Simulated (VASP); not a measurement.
Wanted: the native input for a VASP 6.6.1 run.

```yaml
Task: single point
Functional: LDA
Potentials_or_basis: VASP PAW LDA potentials, release 64 (Pb_d, S)
Cutoff: 500 eV
k_mesh: 5 × 5 × 3
Occupations: gaussian, width 0.01 eV
Spin: no spin polarisation
Dipole_correction: no
Further_INCAR_settings: ALGO = Normal; EDIFF = 1e-06; NBANDS = 28
```

The structure of PbS lies in POSCAR:

```
PbS
1.0
    2.0569418400     -3.5658292700      0.0000000000
    2.0569418400      3.5658292700      0.0000000000
    0.0000000000      0.0000000000      7.5599447400
Pb S
2 2
Direct
    0.0010316604      0.9989683396      0.4867318104
    0.9989683396      0.0010316604      0.9867318104
    0.6671454800      0.3328545200      0.6924681899
    0.3328545200      0.6671454800      0.1924681899
```

These files were run (other wordings do the same):

INCAR

```
PREC     = Accurate       # precision mode
ENCUT    = 500            # plane-wave cutoff, eV
EDIFF    = 1E-6           # SCF threshold, eV
ISMEAR   = 0              # smearing method
SIGMA    = 0.01           # smearing width, eV
LREAL    = F              # projectors in reciprocal space
LASPH    = T              # aspherical terms in the spheres
NELM     = 120            # most SCF steps
ALGO     = Normal         # electronic algorithm
ISIF     = 2              # what is computed and relaxed
LWAVE    = F              # write WAVECAR
LCHARG   = T              # write CHGCAR
LELF     = T              # ELF
LVHAR    = T            
NBANDS   = 28             # bands
GGA_COMPAT= F
```

KPOINTS

```
Automatic mesh
0
Gamma
  5 5 3
```

Potentials or basis: VASP PAW LDA potentials, release 64 (Pb_d, S).

Command:

```sh
$ cat potpaw_LDA.64/Pb_d/POTCAR potpaw_LDA.64/S/POTCAR > POTCAR
$ mpirun -np 1 vasp_std > vasp.out
```

Results of the run:

- Pressure: -3.4 GPa
- Largest force: 0.070 eV/Å
- Band gap on the k mesh: 0.70 eV (least direct gap 1.15 eV)

Caveat: the cell stands under tension; spin-orbit coupling is left out, which moves the levels of the heavy elements.

Run time: 35 s on 1 thread of AMD EPYC 7R13 Processor (Zen 3) (shared host), peak memory 0.16 GiB.
